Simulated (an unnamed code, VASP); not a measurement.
# Two plane-wave programs on GaP

```
Ga P
1.0
    -0.02165    2.70286    2.70286
     2.70286   -0.02165    2.70286
     2.70286    2.70286   -0.02165
Ga P
1 1
Direct
  0.99941 0.99941 0.99941
  0.25059 0.25059 0.25059
```

Alike in both runs: task single point; functional HSE06; k mesh 6 × 6 × 6; no spin polarisation.

```csv
,VASP,unnamed code
version,VASP 6.6.1,unnamed code
potentials or method,"VASP PAW PBE potentials, release 64 (Ga_d, P), cutoff 400 eV","scalar-relativistic, plane waves, PAW"
occupations,"gaussian, width 0.01 eV",fixed
valence electrons in the cell,18,18
```

```tsv
	VASP	unnamed code	unnamed code less VASP
gap on the k mesh at the Fermi level (eV)	2.18	2.18	-0.003
least direct gap on the mesh (eV)	2.84	2.84	+0.005
```

Run times:

- unnamed code: 36 s of wall time on 4 threads of an Intel Xeon Platinum 8259CL (Skylake/Cascade Lake), started by `dft run input.yaml --threads 4 --pin off --max-ram 8192MiB --backend cpu --events-out ev --progress --plain --runs-dir out`.

Each run was timed once on a shared host, so it is rough. A time includes anything else that the run computed. The unnamed code was a development build.
